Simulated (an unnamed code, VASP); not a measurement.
Li2Se in VASP and in the unnamed code

File INCAR:

```
  PREC = Accurate
  ENCUT = 750
  EDIFF = 1E-6
  ISMEAR = -1
  SIGMA = 0.05
  LREAL = False
  LASPH = True
  NELM = 120
  ALGO = Normal
  ISIF = 2
  LWAVE = False
  LCHARG = False
  GGA = PE
  NBANDS = 13
  GGA_COMPAT = False
```

The input KPOINTS:

```
regular mesh
0
Gamma
  8 8 8
```

File POSCAR:

```
Li2Se
1.0
    0.0000000000      3.0420111100      3.0420111100
    3.0420111100      0.0000000000      3.0420111100
    3.0420111100      3.0420111100      0.0000000000
Se Li
1 2
Direct
    0.0000000000      0.0000000000      0.0000000000
    0.7500000000      0.7500000000      0.7500000000
    0.2500000000      0.2500000000      0.2500000000
```

input.yaml

```yaml
crystal:
  lattice:
    - [0.0, 3.04201111, 3.04201111]
    - [3.04201111, 0.0, 3.04201111]
    - [3.04201111, 3.04201111, 0.0]
  atoms:
    - { symbol: Se, position: [0.0, 0.0, 0.0] }
    - { symbol: Li, position: [0.75, 0.75, 0.75] }
    - { symbol: Li, position: [0.25, 0.25, 0.25] }
kpoints:
  mp_grid: { grid: [8, 8, 8] }
scf:
  occupations: { method: fermi_dirac, width: 0.05 }
hamiltonian:
  xc: pbe
  pseudopotentials: { kind: all_electron, lapw: { basis_error: 0.001 } }
output:
  forces: true
  stress: true
  eigenvalues: true
```

Change from the starting cell: volume scaled by 1.04.

Alike in both runs: task single point; functional PBE; k mesh 8 × 8 × 8; occupations fermi-dirac, width 0.05 eV; no spin polarisation.

|  | VASP | unnamed code |
| --- | --- | --- |
| version | VASP 6.6.1 | unnamed code |
| potentials or method | VASP PAW PBE potentials, release 64 (Se, Li_sv), cutoff 750 eV | all-electron LAPW, scalar-relativistic |

The unnamed code gave:

| Quantity | Value |
| --- | --- |
| gap on the k mesh at the Fermi level (eV) | 3.01 |
| least direct gap on the mesh (eV) | 3.22 |
| pressure (GPa) | -1.2 |

**Question.** What did VASP give for the same quantities?

**Answer.** gap on the k mesh at the Fermi level (eV): 3.00; least direct gap on the mesh (eV): 3.22; pressure (GPa): -1.3.

The unnamed code ran all-electron here, and VASP with PAW potentials.

Cost of the runs:

|  | VASP | unnamed code |
| --- | --- | --- |
| wall time | not given | 2.7 s |
| run on | 1 core | 2 threads |
| processor | Intel Xeon Platinum 8124M (Skylake/Cascade Lake) | Arm Neoverse V1 |
| launch command | `mpirun -np 1 vasp_std > vasp.out` | `dft run input.yaml --threads 2 --pin off --max-ram 6144MiB --backend cpu --events-out ev --progress --plain --runs-dir out` |

Each time is that of a single run on a shared host, so it is rough. A time includes anything else that the run computed. The unnamed code was a development build.
